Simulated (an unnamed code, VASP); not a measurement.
SiC: VASP beside the unnamed code

POSCAR

```
SiC
1.0
    0.0000000000      2.2950204754      1.9507674041
    2.2950204754      0.0000000000      1.9507674041
    2.2950204754      2.2950204754      0.0000000000
Si C
1 1
Direct
    0.0000000000      0.0000000000      0.0000000000
    0.7500000000      0.7500000000      0.7500000000
```

Contents of INCAR.step1:

```
PREC = Accurate ; ENCUT = 520
ISMEAR = 0 ; SIGMA = 0.05
LREAL = False ; LASPH = True
NELM = 60 ; NBANDS = 11
GGA = PE ; ALGO = Normal
EDIFF = 1E-4 ; LWAVE = True
LCHARG = False
```

INCAR.step2

```
PREC = Accurate ; ENCUT = 520
EDIFF = 1E-6 ; ISMEAR = 0
SIGMA = 0.05 ; LREAL = False
LASPH = True ; NELM = 60
ALGO = Normal ; ISIF = 2
LWAVE = False ; LCHARG = False
METAGGA = R2SCAN ; LMIXTAU = True
NBANDS = 11 ; ISTART = 1
```

The input KPOINTS:

```
regular mesh
0
Gamma
  12 12 12
```

Input for the unnamed code:

```yaml
crystal:
  lattice:
    - [0.0, 2.2950204754, 1.9507674041]
    - [2.2950204754, 0.0, 1.9507674041]
    - [2.2950204754, 2.2950204754, 0.0]
  atoms:
    - { symbol: Si, position: [0.0, 0.0, 0.0] }
    - { symbol: C, position: [0.75, 0.75, 0.75] }
basis:
  ecutwfc: 500
kpoints:
  mp_grid: { grid: [12, 12, 12] }
hamiltonian:
  xc: r2scan
scf:
  occupations: { method: gaussian, width: 0.05 }
output:
  forces: true
  stress: true
  eigenvalues: true
```

Alike in both runs: task single point; functional r2SCAN; k mesh 12 × 12 × 12; occupations gaussian, width 0.05 eV; no spin polarisation.

|  | VASP | unnamed code |
| --- | --- | --- |
| version | VASP 6.6.1 | unnamed code |
| potentials or method | VASP PAW PBE potentials, release 64 (Si, C) | scalar-relativistic, plane waves, PAW |
| plane-wave cutoff (eV) | 520 | 500 |
| valence electrons in the cell | 8 | 8 |

VASP gave:

- gap on the k mesh at the Fermi level (eV): 0.28
- least direct gap on the mesh (eV): 4.95
- pressure (GPa): -1.0
- traceless stress, the component that is largest in VASP (GPa): 21.99

Question: Which values does the unnamed code return?

Answer: gap on the k mesh at the Fermi level (eV): 0.27; least direct gap on the mesh (eV): 4.94; pressure (GPa): -0.9; traceless stress, the component that is largest in VASP (GPa): 21.86.

VASP's potentials were made for PBE, not for r2SCAN.

Run times:

- unnamed code: 4.5 s of wall time on 1 thread of an Intel Xeon at 2.7 GHz, started by `dft run input.yaml --threads 1 --pin off --max-ram 2560MiB --backend cpu --events-out ev --progress --plain --runs-dir out`.

Each run was timed once on a host shared with other jobs, which can slow it. A run may also have computed things that aren't shown. The unnamed code was a development build. These times show the scale of the cost.
